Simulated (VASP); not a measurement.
# CdS (P6_3mc) in VASP: elastic constants with RPBE

Aim: the elastic constants of CdS with RPBE.

All numbers are computed with VASP 6.6.1; they aren't measurements. Logs are shortened: lines on timing, memory, paths and dates and some standing lists are left out, and cuts for length are marked.

## (1) The cell of the first run

It takes space group P6_3mc (No. 186, hexagonal). The conventional cell has a = 4.150 Å, b = 4.150 Å, c = 6.737 Å, α = 90.00°, β = 90.00°, γ = 120.00°. Within 3.3 Å of Cd (site symmetry 3m) lie 4 S at 2.53 to 2.54 Å. Within 3.3 Å of S (site symmetry 3m) lie 4 Cd at 2.53 to 2.54 Å.

## (2) Elastic constants, RPBE

INCAR

```
SYSTEM = CdS
PREC = Accurate
ENCUT = 500
EDIFF = 1E-8
ISMEAR = 0
SIGMA = 0.01
LREAL = .False.
LASPH = .True.
NELM = 120
ALGO = Normal
ISIF = 3
LWAVE = .False.
LCHARG = .False.
GGA = RP
NBANDS = 26
IBRION = 6
NFREE = 2
POTIM = 0.015
NSW = 1
GGA_COMPAT = .False.
```

KPOINTS

```
Automatic mesh
0
Gamma
  6 6 4
  0 0 0
```

POSCAR

```
CdS
1.0
    4.1500000000      0.0000000000      0.0000000000
   -2.0750000000      3.5940050000      0.0000000000
    0.0000000000      0.0000000000      6.7370000000
Cd S
2 2
Direct
    0.3333333333      0.6666666667      0.0000000000
    0.6666666667      0.3333333333      0.5000000000
    0.3333333333      0.6666666667      0.3750000000
    0.6666666667      0.3333333333      0.8750000000
```

Potentials or basis: VASP PAW PBE potentials, release 64 (Cd, S).

Launch:

```sh
cat potpaw_PBE.64/Cd/POTCAR potpaw_PBE.64/S/POTCAR > POTCAR
mpirun -np 1 vasp_std > vasp.out
```

OUTCAR:

```text
SYSTEM = CdS
   PREC = Accurate
   ENCUT = 500
   EDIFF = 1E-8
   ISMEAR = 0
   LREAL = .False.
   LASPH = .True.
   NELM = 120
   ISIF = 3
   GGA = RP
   IBRION = 6
   NFREE = 2
   POTIM = 0.015
   NSW = 1

 ion  position               nearest neighbor table
   1  0.333  0.667  0.000-   3 2.53   4 2.54   4 2.54   4 2.54
   2  0.667  0.333  0.500-   4 2.53   3 2.54   3 2.54   3 2.54
   3  0.333  0.667  0.375-   1 2.53   2 2.54   2 2.54   2 2.54
   4  0.667  0.333  0.875-   2 2.53   1 2.54   1 2.54   1 2.54

  LATTYP: Found a hexagonal cell.
 ALAT       =     4.1500000000
 C/A-ratio  =     1.6233734940

  Lattice vectors:

 A1 = (   4.1500000000,   0.0000000000,   0.0000000000)
 A2 = (  -2.0750000000,   3.5940050000,   0.0000000000)
 A3 = (   0.0000000000,   0.0000000000,   6.7370000000)

Analysis of symmetry for initial positions (statically):
=====================================================================
 Subroutine PRICEL returns:
 Original cell was already a primitive cell.

 Routine SETGRP: Setting up the symmetry group for a
 hexagonal supercell.

 Subroutine GETGRP returns: Found 12 space group operations
 (whereof  6 operations were pure point group operations)
 out of a pool of 24 trial point group operations.

The static configuration has the point symmetry C_3v.
 The point group associated with its full space group is C_6v.

Analysis of symmetry for dynamics (positions and initial velocities):
=====================================================================
 Subroutine PRICEL returns:
 Original cell was already a primitive cell.

 Routine SETGRP: Setting up the symmetry group for a
 hexagonal supercell.

 Subroutine GETGRP returns: Found 12 space group operations
 (whereof  6 operations were pure point group operations)
 out of a pool of 24 trial point group operations.

The dynamic configuration has the point symmetry C_3v.
 The point group associated with its full space group is C_6v.

 Subroutine INISYM returns: Found 12 space group operations
 (whereof  6 operations are pure point group operations),
 and found     1 'primitive' translations

----------------------------------------------------------------------------------------

                                     Primitive cell

  volume of cell :     100.4832

  direct lattice vectors                    reciprocal lattice vectors
     4.150000000  0.000000000  0.000000000     0.240963855  0.139120563  0.000000000
    -2.075000000  3.594005000  0.000000000     0.000000000  0.278241127  0.000000000
     0.000000000  0.000000000  6.737000000     0.000000000  0.000000000  0.148434021

  length of vectors
     4.150000000  4.149999631  6.737000000     0.278241102  0.278241127  0.148434021

  position of ions in fractional coordinates (direct lattice)
     0.333333333  0.666666667  0.000000000
     0.666666667  0.333333333  0.500000000
     0.333333333  0.666666667  0.375000000
     0.666666667  0.333333333  0.875000000

  ion indices of the primitive-cell ions
   primitive index   ion index
                 1           1
[... 92 lines left out ...]
  volume/ion in A,a.u.               =      25.12       169.52
  Fermi-wavevector in a.u.,A,eV,Ry     =   1.162727  2.197236 18.394191  1.351935
  Thomas-Fermi vector in A             =   2.299285
   LORBIT       =      0    0 simple, 1 ext, 2 COOP (PROOUT), +10 PAW based schemes
   GGA     = RP    functional components
   LHFCALC =     F    Hartree Fock is set to
   AEXX    =    0.0000 exact exchange contribution
   IVDW    =     0    specifies the selected vdW correction
   LEPSILON=     F    determine dielectric tensor
   LRPA    =     F    only Hartree local field effects (RPA)
 finite differences with symmetry
 non-spin polarized calculation
 Gauss-broadening in eV      SIGMA  =   0.01
  energy-cutoff  :      500.00
  volume of cell :      100.48
 maximum number of plane-waves:      2566
   NGX = 15   NGY = 15   NGZ = 25

--------------------------------------- Ionic step        1  -------------------------------------------

 number of electron      35.9999973 magnetization

 Free energy of the ion-electron system (eV)
  ---------------------------------------------------
  ext. energy  EPLUGINS =         0.00000000
  ---------------------------------------------------
  free energy    TOTEN  =       -10.94389223 eV

  energy without entropy =      -10.94389223  energy(sigma->0) =      -10.94389223

------------------------ aborting loop because EDIFF is reached ----------------------------------------

  FORCE on cell =-STRESS in cart. coord.  units (eV):
  Direction    XX          YY          ZZ          XY          YZ          ZX
  --------------------------------------------------------------------------------------
  -------------------------------------------------------------------------------------
  Total        2.7456928      2.7456921      3.1588857      0.0000000      0.0000000      0.0000000
  in kB       43.7793396     43.7793292     50.3675910      0.0000000      0.0000000      0.0000000
  external PRESSURE =      45.9754199 kB  Pullay stress =       0.0000000 kB
[... 95 lines left out ...]
  FREE ENERGIE OF THE ION-ELECTRON SYSTEM (eV)
  ---------------------------------------------------
  free  energy   TOTEN  =       -10.8937175123 eV

  energy  without entropy=      -10.8937175123  energy(sigma->0) =      -10.89371751

[... ionic steps 4 to 18 ...]

--------------------------------------- Ionic step       19  -------------------------------------------

 number of electron      35.9999974 magnetization

------------------------ aborting loop because EDIFF is reached ----------------------------------------
[... 71 lines left out ...]
--------------------------------------- Ionic step       21  -------------------------------------------

 number of electron      35.9999973 magnetization

 Free energy of the ion-electron system (eV)
  ---------------------------------------------------
  ext. energy  EPLUGINS =         0.00000000
  ---------------------------------------------------
  free energy    TOTEN  =       -10.94192040 eV

  energy without entropy =      -10.94192040  energy(sigma->0) =      -10.94192040

 E-fermi :   1.3711     XC(G=0):  -8.8340

 val. band max:        1.3267213077   @ k =   0.0000   0.0000   0.0000
 cond. band min:       2.7079895485   @ k =   0.0000   0.0000   0.0000
 fundamental gap:      1.3812682408
 Fermi energy:         1.3711209300

 k-point     1 :       0.0000    0.0000    0.0000
  band No.  band energies     occupation
      1     -10.9476      2.00000
      2     -10.5314      2.00000
      3      -6.3528      2.00000
      4      -6.3227      2.00000
      5      -6.3227      2.00000
      6      -6.2354      2.00000
[... 716 lines left out ...]
  FREE ENERGIE OF THE ION-ELECTRON SYSTEM (eV)
  ---------------------------------------------------
  free  energy   TOTEN  =       -10.9419203962 eV

  energy  without entropy=      -10.9419203962  energy(sigma->0) =      -10.94192040

 INTERNAL STRAIN TENSORS FROM STRAINED CELLS
 ============================================

 INTERNAL STRAIN TENSOR FOR ION    1 for displacements in x,y,z  (eV/Angst):
          X           Y           Z          XY          YZ          ZX
  --------------------------------------------------------------------------------
  x     0.00000    -0.00000    -0.00000    -5.77876    -0.00000    -4.24530
  y    -5.79119     5.79837     0.00000    -0.00007    -4.17247    -0.00005
  z    -4.13770    -4.14283     8.92107    -0.00007     0.00140    -0.00003

 INTERNAL STRAIN TENSORS FROM DISPLACED ATOMS
 ============================================

 INTERNAL STRAIN TENSOR FOR ION    1 for displacements in x,y,z  (eV/Angst):
          X           Y           Z          XY          YZ          ZX
  --------------------------------------------------------------------------------
  x    -0.00000     0.00000     0.00000    -5.76585     0.00000    -4.25244
  y    -5.76585     5.76584     0.00000     0.00000    -4.25243    -0.00000
  z    -4.12071    -4.12071     8.80458     0.00000     0.00000     0.00000

 INTERNAL STRAIN TENSOR FOR ION    4 for displacements in x,y,z  (eV/Angst):
          X           Y           Z          XY          YZ          ZX
  --------------------------------------------------------------------------------
  x     0.00000     0.00000     0.00000     7.08508     0.00000     4.24532
  y     7.08508    -7.08508     0.00000     0.00000     4.24532     0.00000
  z     4.11951     4.11951    -8.79553     0.00000     0.00000     0.00000

 Eigenvectors and eigenvalues of the dynamical matrix
 ----------------------------------------------------

   1 f  =    9.193770 THz    57.766163 2PiTHz  306.671169 cm-1    38.022362 meV
             X         Y         Z           dx          dy          dz
     -0.000000  2.396003  0.000000    -0.000000    0.000000    0.139442
      2.075000  1.198002  3.368500     0.000000   -0.000000   -0.139442
     -0.000000  2.396003  2.526375    -0.000000   -0.000000   -0.693221
      2.075000  1.198002  5.894875     0.000000   -0.000000    0.693221
[... 71 lines left out ...]
  12 f/i=    0.008062 THz     0.050656 2PiTHz    0.268925 cm-1     0.033342 meV
             X         Y         Z           dx          dy          dz
     -0.000000  2.396003  0.000000    -0.000000    0.000000    0.624095
      2.075000  1.198002  3.368500    -0.000000    0.000000    0.624095
     -0.000000  2.396003  2.526375    -0.000000    0.000000    0.332424
      2.075000  1.198002  5.894875    -0.000000    0.000000    0.332424

--------------------------------------------------------------------------------------------------------

 ELASTIC MODULI CONTR FROM IONIC RELAXATION (kBar)
 Direction    XX          YY          ZZ          XY          YZ          ZX
 --------------------------------------------------------------------------------
 XX        -367.1146    160.3194    220.8446      0.0000     -0.0000     -0.0000
 YY         160.3194   -367.1144    220.8445     -0.0000     -0.0000      0.0000
 ZZ         220.8446    220.8445   -471.6972     -0.0000      0.0000      0.0000
 XY           0.0000     -0.0000     -0.0000   -263.7170      0.0000      0.0000
 YZ          -0.0000      0.0000      0.0000      0.0000   -113.4822      0.0000
 ZX          -0.0000      0.0000      0.0000      0.0000      0.0000   -113.4822
 --------------------------------------------------------------------------------

 TOTAL ELASTIC MODULI (kBar)
 Direction    XX          YY          ZZ          XY          YZ          ZX
 --------------------------------------------------------------------------------
 XX         826.3353    559.8901    485.3322      0.0000     -0.0000     -0.0000
 YY         559.8901    826.3349    485.3321     -0.0000     -0.0000      0.0000
 ZZ         485.3322    485.3321    937.6183     -0.0000      0.0000      0.0000
 XY           0.0000     -0.0000     -0.0000    133.2225      0.0000      0.0000
 YZ          -0.0000      0.0000      0.0000      0.0000    122.5946      0.0000
 ZX          -0.0000      0.0000      0.0000      0.0000      0.0000    122.5946
 --------------------------------------------------------------------------------
```

Run time: 43 min. Hardware: 1 thread of Intel Xeon 8259CL, shared host; peak memory 0.41 GiB.

Results:

- Voigt bulk modulus: 67 GPa
- Highest phonon frequency at Γ, LO-TO splitting left out: 307 cm⁻¹

Phonon frequencies in cm⁻¹ (negative: imaginary):
| q point | frequencies |
| --- | --- |
| (0.000, 0.000, 0.000) | 0 0 0 32 32 135 235 235 239 250 250 307 |

Elastic tensor in Voigt notation (GPa, in the Cartesian axes of the cell as first typed):
```
87 60 53  0  0  0
60 87 53  0  0  0
53 53 99  0  0  0
 0  0  0 12  0  0
 0  0  0  0 12  0
 0  0  0  0  0 13
```

Clamped-ion elastic tensor (GPa):
```
124  44  31   0   0   0
 44 124  31   0   0   0
 31  31 146   0   0   0
  0   0   0  24   0   0
  0   0   0   0  24   0
  0   0   0   0   0  40
```

Note on the elastic constants: the pressures along x, y and z are 4.4, 4.4 and 5.0 GPa, from OUTCAR's first "in kB" line. By the convention of its IBRION = 6 tables, VASP leaves the pressure out of the nine constants of the upper-left block (C11, C12, …, C33). The slopes of stress against strain, which give the moduli and decide stability, include it. So each of those nine had the mean of the pressures along its two axes added, and the others, such as C44, are unchanged. For a stress that isn't hydrostatic this is approximate, and the constants may still be off by about 0.66 GPa. That makes C11 87 GPa in place of 83, and the Voigt bulk modulus 67 GPa in place of 63. The table in the OUTCAR excerpt is as VASP printed it.

Caveat: the cell is under stress, which shifts elastic constants; the PAW data sets were made with another functional, which shifts forces and pressure a little.
